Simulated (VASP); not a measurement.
# SnO: single point with PBE+D3(BJ)

The system is SnO.

```
Sn O
1.0
     3.47035   -0.04469    0.00000
    -0.07639    5.93206    0.00000
     0.00000    0.00000    3.91249
Sn O
2 2
Cartesian
  -0.0179 1.3911 2.0619
  1.6767 4.5186 0.1056
  -0.0675 5.2416 2.8288
  1.7263 0.6681 0.8725
```

```yaml
Program: VASP 6.6.1
Task: single point
Functional: PBE
Dispersion: D3(BJ)
Potentials_or_basis: VASP PAW PBE potentials, release 64 (Sn_d, O)
Cutoff: 600 eV
k_mesh: 8 × 6 × 8
Occupations: gaussian, width 0.05 eV
Spin: no spin polarisation
```

```yaml
Pressure: -5.5 GPa
Largest_force: 0.947 eV/Å
Band_gap_on_the_k_mesh: 1.42 eV (least direct gap 2.10 eV)
Dispersion_energy_per_atom: -0.207 eV
```

Forces on the atoms (eV/Å):
```
Sn   0.085 -0.923 -0.193
Sn  -0.085  0.923 -0.193
O   -0.055  0.107  0.193
O    0.055 -0.107  0.193
```

Stress tensor (GPa, compression positive):
```
-6.39  0.72  0.00
 0.72 -6.28  0.00
 0.00  0.00 -3.81
```

Levels at points of the mesh, in eV from the valence-band top:
| k point | band 18 | band 19 | band 20 | band 21 | band 22 | band 23 |
| --- | --- | --- | --- | --- | --- | --- |
| (0.00, 0.00, 0.00) | -2.32 | -1.75 | 0.00 | 3.01 | 3.41 | 5.98 |
| (0.50, 0.00, 0.00) | -2.19 | -1.28 | -1.12 | 2.58 | 2.62 | 5.40 |
| (0.00, 0.50, 0.00) | -2.35 | -1.48 | -1.25 | 3.35 | 4.43 | 4.77 |
| (0.50, 0.50, 0.00) | -2.21 | -1.14 | -0.97 | 1.89 | 1.99 | 6.07 |
| (0.00, 0.00, 0.50) | -2.84 | -1.21 | -1.21 | 2.25 | 2.25 | 5.23 |
| (0.50, 0.00, 0.50) | -3.17 | -1.17 | -1.17 | 2.25 | 2.25 | 4.47 |
| (0.00, 0.50, 0.50) | -2.62 | -1.32 | -1.32 | 1.82 | 1.82 | 5.59 |
| (0.50, 0.50, 0.50) | -3.38 | -0.55 | -0.55 | 2.49 | 2.49 | 3.96 |

Run time: 4.7 min on 1 thread of Oxide Virtual Turin-like Processor, with other jobs on the host, peak memory 0.38 GiB.

Caveat: the cell stands under tension; spin-orbit coupling is left out, which moves the levels of the heavy elements. A k mesh can miss the band edges.
